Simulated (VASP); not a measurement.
A run of VASP 6.6.1 is set up as follows.

INCAR

```
SYSTEM = MgS
  ALGO = Normal
  EDIFF = 1E-6
  ENCUT = 600
  GGA = PS
  GGA_COMPAT = .FALSE.
  ISIF = 2
  ISMEAR = 0
  LASPH = .TRUE.
  LCHARG = .FALSE.
  LREAL = .FALSE.
  LWAVE = .FALSE.
  NBANDS = 16
  NELM = 120
  PREC = Accurate
  SIGMA = 0.02
```

The input KPOINTS:

```
k-points
0
G
  7 7 4
  0 0 0
```

The input POSCAR:

```
MgS
1.0
    3.9190074001      0.0000000000      0.0000000000
   -1.9595037001      3.3939599661      0.0000000000
    0.0000000000      0.0000000000      4.7825540762
Mg S
2 2
Direct
    0.3333333333      0.6666666667     -0.0625191942
    0.6666666667      0.3333333333      0.4374808058
    0.3333333333      0.6666666667      0.4375191942
    0.6666666667      0.3333333333      0.9375191942
```

Potentials or basis: VASP PAW PBE potentials, release 64 (Mg, S).

The run is started by

```console
$ cat potpaw_PBE.64/Mg/POTCAR potpaw_PBE.64/S/POTCAR > POTCAR
$ mpirun -np 1 vasp_std > vasp.out
```

(1) Estimate the pressure.

(2) Predict the band gap on the k mesh.

## Answers

(1) 30.2 GPa.

(2) 3.03 eV (least direct gap 3.40 eV).

Caveat: the cell stands under pressure; the PAW data sets were made with another functional, which shifts forces and pressure a little.

Timing: the PBEsol single point behind this (4 atoms in its input) took 20 s (wall time) on one MPI rank of Intel Xeon 8481C. The host was shared with other jobs, which can slow a run.
